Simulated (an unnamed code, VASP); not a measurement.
**Two plane-wave programs on C**

The input INCAR:

```
ALGO = Normal
EDIFF = 1E-7
EDIFFG = -0.002
ENCUT = 600
GGA = CA
GGA_COMPAT = False
IBRION = 2
ISIF = 3
ISMEAR = 0
LASPH = True
LCHARG = False
LREAL = False
LWAVE = False
NELM = 120
NELMIN = 4
NSW = 100
PREC = Accurate
SIGMA = 0.02
```

File KPOINTS:

```
k-points
0
Gamma
  12 12 12
```

Contents of POSCAR:

```
C
1.0
    0.0000000000      1.7657957120      1.7657957120
    1.7657957120      0.0000000000      1.7657957120
    1.7657957120      1.7657957120      0.0000000000
C
2
Direct
    0.0000000000      0.0000000000      0.0000000000
    0.2500000000      0.2500000000      0.2500000000
```

Input for the unnamed code:

```yaml
crystal:
  lattice:
    - [0.0, 1.765795712, 1.765795712]
    - [1.765795712, 0.0, 1.765795712]
    - [1.765795712, 1.765795712, 0.0]
  atoms:
    - { symbol: C, position: [0.0, 0.0, 0.0] }
    - { symbol: C, position: [0.25, 0.25, 0.25] }
basis:
  ecutwfc: 420
kpoints:
  mp_grid: { grid: [12, 12, 12] }
hamiltonian:
  xc: lda
  pseudopotentials: { kind: paw, paw: { folder: soft_1 } }
scf:
  occupations: { method: gaussian, width: 0.02 }
output:
  forces: true
  stress: true
  eigenvalues: true
relax:
  adjacent_minimum: "off"
  f_tol: 0.002
  max_steps: 80
  cell: { stress_tol: 0.02 }
```

Alike in both runs: task relaxation of cell and atoms; functional LDA; k mesh 12 × 12 × 12; occupations gaussian, width 0.02 eV; no spin polarisation.

```csv
,VASP,unnamed code
version,VASP 6.6.1,unnamed code
potentials or method,"VASP PAW LDA potentials, release 64 (C), cutoff 600 eV","scalar-relativistic, plane waves, PAW"
valence electrons in the cell,8,8
```

The unnamed code gave:

```
gap on the k mesh at the Fermi level, each at its own relaxed structure (eV) : 4.20
relaxed volume (Å³/atom)                                                     : 5.51
relaxed cell length with the largest relative difference (Å)                 : 2.497
```

Question: Which values does VASP return?

Answer: gap on the k mesh at the Fermi level, each at its own relaxed structure (eV): 4.19; relaxed volume (Å³/atom): 5.52; relaxed cell length with the largest relative difference (Å): 2.499.

LDA's correlation is that of Perdew and Zunger in VASP and of Perdew and Wang (1992) in the unnamed code.

Cost of the runs:

|  | unnamed code | VASP |
| --- | --- | --- |
| wall time | 0.56 s | not given |
| run on | 4 threads | 1 core |
| processor | Intel Xeon 6975P-C (Granite Rapids) | Intel Xeon 6975P-C (Granite Rapids) |
| launch command | `dft run input.yaml --threads 4 --pin off --max-ram 10240MiB --backend cpu --events-out ev --progress --plain --runs-dir out` | `mpirun -np 1 vasp_std > vasp.out` |

Each time is that of a single run on a host shared with other jobs, which can slow it. The unnamed code's time covers its whole relaxation, of 4 steps. The unnamed code was a development build. These times show the scale of the cost.
